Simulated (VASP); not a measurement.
Set up this calculation in VASP 6.6.1, as the native input.

| Quantity | Value |
| --- | --- |
| Task | single point |
| Functional | PBE |
| Dispersion | D3(BJ) |
| Potentials or basis | VASP PAW PBE potentials, release 64 (Ga_d, Sb, H) |
| Cutoff | 400 eV |
| k mesh | 6 × 6 × 1 |
| Occupations | gaussian, width 0.05 eV |
| Spin | no spin polarisation |
| Dipole correction | yes |
| Further INCAR settings | ALGO = Normal; EDIFF = 1e-06; NBANDS = 18; NELMDL = -8 |

The structure of GaSbH2 lies in POSCAR:

```
GaSbH2
1.0
    4.3491655207      0.0000000000      0.0000000000
   -2.1745827604      3.7664878262      0.0000000000
    0.0000000000      0.0000000000     18.7051453226
Ga Sb H
1 1 2
Direct
    0.3333333333      0.6666666667      0.2515428371
    0.6666666667      0.3333333333      0.2138449037
    0.1928852643      0.5964434013      0.3098155733
   -0.1928852643      0.4035565987      0.3098155733
```

One way to write it, as run:

INCAR

```
SYSTEM = GaSbH2
PREC     = Accurate       ! precision mode
ENCUT    = 400            ! plane-wave cutoff, eV
EDIFF    = 1E-6           ! SCF threshold, eV
ISMEAR   = 0              ! smearing method
SIGMA    = 0.05           ! smearing width, eV
LREAL    = .False.        ! projectors in reciprocal space
LASPH    = .True.         ! aspherical terms in the spheres
NELM     = 120            ! most SCF steps
ALGO     = Normal         ! electronic algorithm
ISIF     = 2              ! what is computed and relaxed
LWAVE    = .False.        ! write WAVECAR
LCHARG   = .True.         ! write CHGCAR
LDIPOL   = .True.       
IDIPOL   = 3            
DIPOL    = 0.5 0.5 0.271
GGA      = PE             ! functional
IVDW     = 12             ! dispersion correction
LELF     = .True.         ! ELF
LVHAR    = .True.       
LVACPOTAV= .True.       
NBANDS   = 18             ! bands
GGA_COMPAT= .False.      
NELMDL   = -8
```

KPOINTS

```
Automatic mesh
0
Gamma
  6 6 1
  0 0 0
```

Potentials or basis: VASP PAW PBE potentials, release 64 (Ga_d, Sb, H).

Command:

```console
$ cat potpaw_PBE.64/Ga_d/POTCAR potpaw_PBE.64/Sb/POTCAR potpaw_PBE.64/H/POTCAR > POTCAR
$ mpirun -np 1 vasp_std > vasp.out
```

It gave:

```json
{"Largest force": "10.412 eV/Å", "Band gap on the k mesh": "1.25 eV (least direct gap 1.33 eV)", "Dispersion energy per atom": "-0.099 eV"}
```

Caveat: spin-orbit coupling is left out, which moves the levels of the heavy elements.

It took 2 min on 1 thread of Intel(R) Xeon(R) Processor (Emerald Rapids), on a shared host, peak memory 0.32 GiB.
